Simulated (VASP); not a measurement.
C:

```
C
1.0
     2.49756    0.00000    0.00000
    -1.24878    2.16295    0.00000
     0.00000    0.00000   12.95258
C
4
Direct
  0.00000 0.00000 0.25000
  0.00000 0.00000 0.75000
  0.33333 0.66667 0.25000
  0.66667 0.33333 0.75000
```

| Property | Result |
| --- | --- |
| Program | VASP 6.6.1 |
| Task | relaxation of shape and atoms at fixed volume |
| Functional | PBE |
| Potentials or basis | VASP PAW PBE potentials, release 64 (C) |
| Cutoff | 600 eV |
| k mesh | 24 × 24 × 4 |
| Occupations | gaussian, width 0.1 eV |
| Spin | no spin polarisation |

At the start: pressure -5.1 GPa; volume 17.49 Å³/atom.

Task: Where does the relaxation end?

Result: Over 3 steps the energy falls by 9.8 meV/atom; space group P6_3/mmc (No. 194, to 0.1 Å) before and after.

The path:
```tsv
step	energy change (eV)	largest force (eV/Å)	pressure (GPa)	volume (Å³)
1	0.0000	0.0000	-5.07	69.97
2	-0.0392	0.0000	0.12	69.97
3	-0.0394	0.0000	-0.17	69.97
```

Final structure:
```xyz
4
Lattice="2.4675 0.0000 0.0000 -1.2337 2.1369 0.0000 0.0000 0.0000 13.2705" Properties=species:S:1:pos:R:3 pbc="T T T"
C     0.0000    0.0000    3.3176
C     0.0000    0.0000    9.9529
C     0.0000    1.4246    3.3176
C     1.2337    0.7123    9.9529
```

Caveat: the relaxation moved the vacuum too, so the length across it says nothing of the material; this functional lacks dispersion, which binds layers or chains, so the pressure and a relaxed spacing across them are unreliable.

Timing: the PBE cell relaxation behind this (4 atoms in its input) took 7.2 min of wall time on one MPI rank of virtual AMD Turin. Command: `mpirun -np 1 vasp_std > vasp.out`. The host was shared, so the time is rough.
